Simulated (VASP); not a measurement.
A run of VASP 6.6.1 is set up as follows.

File POSCAR:

```
Na3HfScSi2SO12
1.0
    7.9216824669     -4.5659252550      0.0000000000
    7.9216824669      4.5659252550      0.0000000000
   -5.3289057593      0.0000000000      7.5722304948
Na Hf Sc Si S O
6 2 2 4 2 24
Direct
    0.7435780900      0.8716409500      0.7273518900
    0.0987131000      0.2399712100      0.7325542800
    0.8716409500      0.7435780900      0.2273518900
    0.2399712100      0.0987131000      0.2325542800
    0.9643370200      0.4988379300      0.4838853200
    0.4988379300      0.9643370200      0.9838853200
    0.1433902600      0.6635404900      0.9415357100
    0.6635404900      0.1433902600      0.4415357100
    0.8461092400      0.3580288300      0.0566645300
    0.3580288300      0.8461092400      0.5566645300
    0.7534138400      0.5492474200      0.7611990600
    0.0500912700      0.9601192500      0.7564854300
    0.9601192500      0.0500912700      0.2564854300
    0.5492474200      0.7534138400      0.2611990600
    0.4551600600      0.2530644300      0.7476848400
    0.2530644300      0.4551600600      0.2476848400
    0.7946811000      0.5236519400      0.9406946400
    0.0129649600      0.1328307000      0.9289277700
    0.6131374700      0.2836549800      0.9012557400
    0.1328307000      0.0129649600      0.4289277700
    0.5236519400      0.7946811000      0.4406946400
    0.2836549800      0.6131374700      0.4012557400
    0.2210499800      0.4738099600      0.0826324600
    0.9896109000      0.8678651600      0.0803979700
    0.3678702000      0.7190937800      0.0926633800
    0.8678651600      0.9896109000      0.5803979700
    0.4738099600      0.2210499800      0.5826324600
    0.7190937800      0.3678702000      0.5926633800
    0.0954261300      0.4367437700      0.2391623600
    0.9398427500      0.2262189100      0.2358581000
    0.7364520900      0.5917272200      0.2418921500
    0.2262189100      0.9398427500      0.7358581000
    0.4367437700      0.0954261300      0.7391623600
    0.5917272200      0.7364520900      0.7418921500
    0.9376634300      0.5526265200      0.7662928400
    0.0622063900      0.7774921900      0.7660253600
    0.2867448600      0.4073912300      0.7668361700
    0.7774921900      0.0622063900      0.2660253600
    0.5526265200      0.9376634300      0.2662928400
    0.4073912300      0.2867448600      0.2668361700
```

The input INCAR.step1:

```
  ALGO = Normal
  EDIFF = 1E-4
  ENCUT = 520
  GGA = PE
  ISMEAR = -1
  LASPH = True
  LCHARG = False
  LREAL = Auto
  LUSENCCL = False
  LWAVE = True
  NBANDS = 154
  NELM = 60
  PREC = Accurate
  SIGMA = 0.02
```

File INCAR.step2:

```
  ALGO = Normal
  EDIFF = 1E-8
  ENCUT = 520
  ISIF = 2
  ISMEAR = -1
  ISTART = 1
  LASPH = True
  LCHARG = False
  LEFG = True
  LMIXTAU = True
  LREAL = Auto
  LUSENCCL = False
  LWAVE = False
  METAGGA = R2SCAN
  NBANDS = 154
  NELM = 60
  PREC = Accurate
  SIGMA = 0.02
```

The input KPOINTS:

```
k-points
0
Gamma
  3 3 3
```

Potentials or basis: VASP PAW PBE potentials, release 64 (Na_pv, Hf_pv, Sc_sv, Si, S, O).

Command:

```console
$ cat potpaw_PBE.64/Na_pv/POTCAR potpaw_PBE.64/Hf_pv/POTCAR potpaw_PBE.64/Sc_sv/POTCAR potpaw_PBE.64/Si/POTCAR potpaw_PBE.64/S/POTCAR potpaw_PBE.64/O/POTCAR > POTCAR
$ cp INCAR.step1 INCAR
$ mpirun -np 1 vasp_std > vasp.out
$ cp INCAR.step2 INCAR
$ mpirun -np 1 vasp_std > vasp.out
```

(1) Predict the band gap on the k mesh.

(2) Predict the pressure.

(3) Estimate the largest force.

Results:

(1) 4.76 eV.

(2) -4.1 GPa.

(3) 0.787 eV/Å.

Caveat: the cell stands under tension; without QUAD_EFG the Cq values of the log hold for a quadrupole moment of 1 mb, not for the nuclei; the PAW data sets were made with another functional, which shifts forces and pressure a little; spin-orbit coupling is left out, which moves the levels of the heavy elements.

Time and hardware: the VASP run behind this (40 atoms in its input) took 5.5 min (wall time) on one NVIDIA H100 GPU, with one MPI rank of Intel Xeon 8481C. The host was shared with other jobs.
